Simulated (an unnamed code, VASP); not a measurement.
BaLi2S2 in VASP and in the unnamed code

File INCAR:

```
SYSTEM = BaLi2S2
  ALGO = Normal
  EDIFF = 1E-6
  EDIFFG = -0.04
  ENCUT = 600
  GGA = PE
  IBRION = 2
  ISIF = 3
  ISMEAR = 0
  LASPH = .TRUE.
  LCHARG = .FALSE.
  LREAL = .FALSE.
  LWAVE = .FALSE.
  NELM = 100
  NSW = 90
  PREC = Accurate
  SIGMA = 0.1
```

The input KPOINTS:

```
k-points
0
G
  6 6 4
  0 0 0
```

Contents of POSCAR:

```
BaLi2S2
1.0
    4.1372227400      0.0000000000      0.0000000000
   -2.0686113700      3.5829400000      0.0000000000
    0.0000000000      0.0000000000      6.7036112700
Ba Li S
1 2 2
Direct
    0.0000000000      0.0000000000      0.0000000000
    0.6666666700      0.3333333300      0.7478264600
    0.3333333300      0.6666666700      0.2521735400
    0.6666666700      0.3333333300      0.3611118800
    0.3333333300      0.6666666700      0.6388881200
```

Input for the unnamed code:

```yaml
crystal:
  lattice:
    - [4.13722274, 0.0, 0.0]
    - [-2.06861137, 3.58294, 0.0]
    - [0.0, 0.0, 6.70361127]
  atoms:
    - { symbol: Ba, position: [0.0, 0.0, 0.0] }
    - { symbol: Li, position: [0.66666667, 0.33333333, 0.74782646] }
    - { symbol: Li, position: [0.33333333, 0.66666667, 0.25217354] }
    - { symbol: S, position: [0.66666667, 0.33333333, 0.36111188] }
    - { symbol: S, position: [0.33333333, 0.66666667, 0.63888812] }
basis:
  ecutwfc: 420
kpoints:
  mp_grid: { grid: [6, 6, 4] }
hamiltonian:
  xc: pbe
scf:
  occupations: { method: gaussian, width: 0.1 }
  lower_state_search: "off"
output:
  forces: true
  stress: true
  eigenvalues: true
relax:
  adjacent_minimum: "off"
  f_tol: 0.04
  max_steps: 70
  cell: { stress_tol: 0.4 }
```

Change from the starting cell: species swapped into the ZrCu2P2 type (P-3m1, No. 164).

Alike in both runs: task relaxation of cell and atoms; functional PBE; k mesh 6 × 6 × 4; occupations gaussian, width 0.1 eV; no spin polarisation.

```csv
,VASP,unnamed code
version,VASP 6.6.1,unnamed code
potentials or method,"VASP PAW PBE potentials, release 64 (Ba_sv, Li_sv, S), cutoff 600 eV","scalar-relativistic, plane waves, PAW"
valence electrons in the cell,28,28
```

|  | VASP | unnamed code | unnamed code less VASP |
| --- | --- | --- | --- |
| gap on the k mesh at the Fermi level, each at its own relaxed structure (eV) | 2.73 | 2.81 | +0.086 |
| relaxed volume (Å³/atom) | 23.07 | 22.88 | -0.190 |
| relaxed length of the cell vector where the two differ most in proportion (Å) | 7.165 | 7.141 | -0.0247 |

Neither program's run includes spin-orbit coupling. Noted on VASP's run: the cutoff is under 1.25 times that of the potentials, so the pressure is a little rough; the volume moved by over 15 %.

How long it took:

- unnamed code: 45 s of wall time on 1 thread of an Arm Neoverse N1, started by `dft run input.yaml --threads 1 --pin off --max-ram 2048MiB --backend cpu --events-out ev --progress --plain --runs-dir out`.

Each run was timed once on a host shared with other jobs, which can slow it. The unnamed code's time covers its whole relaxation, of 8 steps. The unnamed code was a development build.
